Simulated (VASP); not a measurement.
Cr:

```
Cr
1.0
     2.34843    0.00000    0.00000
     0.00000    2.34843    0.00000
     0.00000    0.00000    2.34843
Cr
1
Cartesian
  0.0000 0.0000 0.0000
```

```yaml
Program: VASP 6.6.1
Task: relaxation of cell and atoms
Functional: LDA
Potentials_or_basis: VASP PAW LDA potentials, release 64 (Cr_pv)
Cutoff: 600 eV
k_mesh: 13 × 13 × 13
Occupations: fermi-dirac, width 0.1 eV
Spin: no spin polarisation
```

At the start: pressure -16.1 GPa; volume 12.95 Å³/atom.

Q: How do energy, volume and symmetry change on relaxing?

A: Over 4 steps the energy falls by 56.8 meV/atom and the volume is 11.90 Å³/atom (-8.1 %); space group Pm-3m (No. 221, to 0.05 Å).

Step by step:
| step | energy change (eV) | largest force (eV/Å) | pressure (GPa) | volume (Å³) |
| --- | --- | --- | --- | --- |
| 1 | 0.0000 | 0.0000 | -16.11 | 12.95 |
| 2 | 0.0556 | 0.0000 | 31.95 | 10.66 |
| 3 | -0.0568 | 0.0000 | -0.64 | 11.93 |
| 4 | -0.0568 | 0.0000 | 0.08 | 11.90 |

Final structure:
```
Cr
1.0
     2.28311    0.00000    0.00000
     0.00000    2.28311    0.00000
     0.00000    0.00000    2.28311
Cr
1
Direct
  0.00000 0.00000 0.00000
```

Caveat: the run has no spin polarisation.

Run time: the LDA cell relaxation behind this took 40 s on one MPI rank of Intel Xeon 8259CL. The command was `mpirun -np 1 vasp_std > vasp.out`. The host was shared with other jobs.
